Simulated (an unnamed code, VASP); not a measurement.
**One calculation of WC, two programs**

```
W C
1.0
     2.90650    0.00000    0.00000
    -1.45325    2.51710    0.00000
     0.00000    0.00000    2.83660
W C
1 1
Cartesian
  0.0000 0.0000 0.0000
  1.4533 0.8390 1.4183
```

Alike in both runs: task single point; functional r2SCAN; dispersion rVV10; k mesh 10 × 10 × 9; occupations fermi-dirac, width 0.05 eV; no spin polarisation.

|  | VASP | unnamed code |
| --- | --- | --- |
| version | VASP 6.6.1 | unnamed code |
| potentials or method | VASP PAW PBE potentials, release 64 (W_sv, C_h) | unnamed-code PAW |
| plane-wave cutoff (eV) | 1430 | 500 |
| valence electrons in the cell | 18 | 18 |

```csv
,VASP,unnamed code,unnamed code less VASP
gap on the k mesh at the Fermi level (eV),none,none,-
pressure (GPa),1.8,-0.6,-2.44
"traceless stress, the component that is largest in VASP (GPa)",-0.97,-1.16,-0.194
```

VASP's potentials were made for PBE, not for r2SCAN. A gap of «none» marks a metal or a gap that the smearing closes.

Spin-orbit coupling is off throughout.

Cost of the runs:

- unnamed code: 2.4 s of wall time on 2 threads of an Arm Neoverse V2, started by `dft run input.yaml --threads 2 --pin off --max-ram 5120MiB --backend cpu --events-out ev --progress --plain --runs-dir out`.

Each run was timed once on a host shared with other jobs, which can slow it. A run may also have computed things that aren't shown. The unnamed code was a development build. These times show the scale of the cost.
